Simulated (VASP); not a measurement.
Input of a VASP 6.6.1 run:

File INCAR:

```
SYSTEM = HfO2
  ALGO = Normal
  EDIFF = 1E-6
  ENCUT = 600
  GGA = PE
  GGA_COMPAT = .FALSE.
  ISIF = 2
  ISMEAR = 0
  LASPH = .TRUE.
  LCHARG = .FALSE.
  LREAL = .FALSE.
  LWAVE = .FALSE.
  NBANDS = 31
  NELM = 120
  PREC = Accurate
  SIGMA = 0.01
```

Contents of KPOINTS:

```
k-points
0
G
  6 6 4
  0 0 0
```

Contents of POSCAR:

```
HfO2
1.0
    3.5698397480      0.0000000000      0.0000000000
    0.0000000000      3.5698397480      0.0000000000
    0.0000000000      0.0000000000      5.1890433887
Hf O
2 4
Direct
    0.5000000000      0.5000000000      0.5000000000
    0.0000000000      0.0000000000      0.0000000000
    0.0000000000      0.5000000000      0.6972080000
    0.5000000000      0.0000000000      0.8027920000
    0.5000000000      0.0000000000      0.3027920000
    0.0000000000      0.5000000000      0.1972080000
```

Potentials or basis: VASP PAW PBE potentials, release 64 (Hf_pv, O).

The run is started by

```bash
$ cat potpaw_PBE.64/Hf_pv/POTCAR potpaw_PBE.64/O/POTCAR > POTCAR
$ mpirun -np 1 vasp_std > vasp.out
```

**Question.** What does it give for the band gap on the k mesh?

**Answer.** 4.72 eV (least direct gap 4.79 eV).

**Question.** Estimate the largest force.

**Answer.** 0.041 eV/Å.

**Question.** Predict the pressure.

**Answer.** 3.6 GPa.

Forces on the atoms (eV/Å):
```
Hf   0.000  0.000  0.000
Hf   0.000  0.000  0.000
O    0.000  0.000  0.041
O    0.000  0.000 -0.041
O    0.000  0.000 -0.041
O    0.000  0.000  0.041
```

Caveat: the cell stands under pressure; spin-orbit coupling is left out, which moves the levels of the heavy elements. A k mesh can miss the band edges.

Timing: the PBE single point behind this (6 atoms in its input) took 68 s (wall time) on one MPI rank of Intel Xeon (Emerald Rapids). The host was shared with other jobs, which can slow a run.
